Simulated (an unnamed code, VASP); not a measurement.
Fe: VASP beside the unnamed code

```
CELL_PARAMETERS angstrom
-1.27003 1.27003 1.71251
1.27003 -1.27003 1.71251
1.27003 1.27003 -1.71251
ATOMIC_POSITIONS crystal
Fe 0.00000 0.00000 0.00000
```

Alike in both runs: task single point; functional PBE; k mesh 12 × 12 × 12; occupations gaussian, width 0.15 eV; collinear spin.

|  | VASP | unnamed code |
| --- | --- | --- |
| version | VASP 6.6.1 | unnamed code |
| potentials or method | VASP PAW PBE potentials, release 64 (Fe_sv) | scalar-relativistic, plane waves, PAW |
| plane-wave cutoff (eV) | 690 | 520 |
| valence electrons in the cell | 16 | 16 |

|  | VASP | unnamed code | unnamed code less VASP |
| --- | --- | --- | --- |
| gap on the k mesh at the Fermi level (eV) | none | none | - |
| pressure (GPa) | -8.0 | -6.5 | +1.52 |
| traceless stress, the component that is largest in VASP (GPa) | 3.57 | 3.66 | +0.093 |
| net moment per atom (μB) | 1.35 | 1.34 | -0.008 |
| size of the moment on the site where the two differ most (μB) | 1.34 | 1.36 | +0.019 |

Site moments also hang on the region over which each program counts them. A gap of «none» marks a metal or a gap that the smearing closes.

How long it took:

|  | VASP | unnamed code |
| --- | --- | --- |
| wall time | not given | 26 s |
| run on | 1 core | 1 thread |
| processor | Intel Xeon 6975P-C (Granite Rapids) | Arm Neoverse V1 |
| launch command | `mpirun -np 1 vasp_std > vasp.out` | `dft run input.yaml --threads 1 --pin off --max-ram 2048MiB --backend cpu --events-out ev --progress --plain --runs-dir out` |

Each run was timed once on a shared host, so it is rough. A time includes anything else that the run computed. The unnamed code was a development build. These times show the scale of the cost.
